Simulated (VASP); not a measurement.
Write the native input for VASP 6.6.1 that does the following.

```yaml
Task: single point
Functional: PBEsol
Potentials_or_basis: VASP PAW PBE potentials, release 64 (Bi_d, S)
Cutoff: 500 eV
k_mesh: 10 × 10 × 4
Occupations: gaussian, width 0.1 eV
Spin: no spin polarisation
Dipole_correction: no
Further_INCAR_settings: ALGO = Normal; EDIFF = 1e-06; NBANDS = 29
```

The structure of BiS lies in POSCAR:

```
BiS
1.0
    2.7669049676     -2.7449200350      0.1138843200
    2.7669049676      2.7449200350      0.1138843200
   -1.1745638552      0.0000000000     10.3837602673
Bi S
2 2
Direct
    0.1925512291      0.1925512291      0.3445316454
    0.8074487709      0.8074487709      0.6554683546
    0.7312707976      0.7312707976      0.3882292628
    0.2687292024      0.2687292024      0.6117707372
```

This cell differs from its parent crystal: strained.

One way to write it, as run:

INCAR

```
SYSTEM = BiS
PREC = Accurate
ENCUT = 500
EDIFF = 1E-6
ISMEAR = 0
SIGMA = 0.1
LREAL = .FALSE.
LASPH = .TRUE.
NELM = 120
ALGO = Normal
ISIF = 2
LWAVE = .FALSE.
LCHARG = .TRUE.
GGA = PS
LELF = .TRUE.
LVHAR = .TRUE.
NBANDS = 29
GGA_COMPAT = .FALSE.
```

KPOINTS

```
Automatic mesh
0
G
  10 10 4
  0 0 0
```

Potentials or basis: VASP PAW PBE potentials, release 64 (Bi_d, S).

The run is started by

```bash
$ cat potpaw_PBE.64/Bi_d/POTCAR potpaw_PBE.64/S/POTCAR > POTCAR
$ mpirun -np 1 vasp_std > vasp.out
```

Results of the run:

```json
{
  "Pressure": "2.6 GPa",
  "Largest force": "0.790 eV/Å",
  "Band gap on the k mesh": "zero (bands 21 and 22 overlap by 1.25 eV)"
}
```

Caveat: the cell differs from its parent crystal (strained); the PAW data sets were made with another functional, which shifts forces and pressure a little; spin-orbit coupling is left out, which moves the levels of the heavy elements.

It took 9.2 min on 1 thread of Oxide Virtual Turin-like Processor (shared host), peak memory 0.48 GiB.
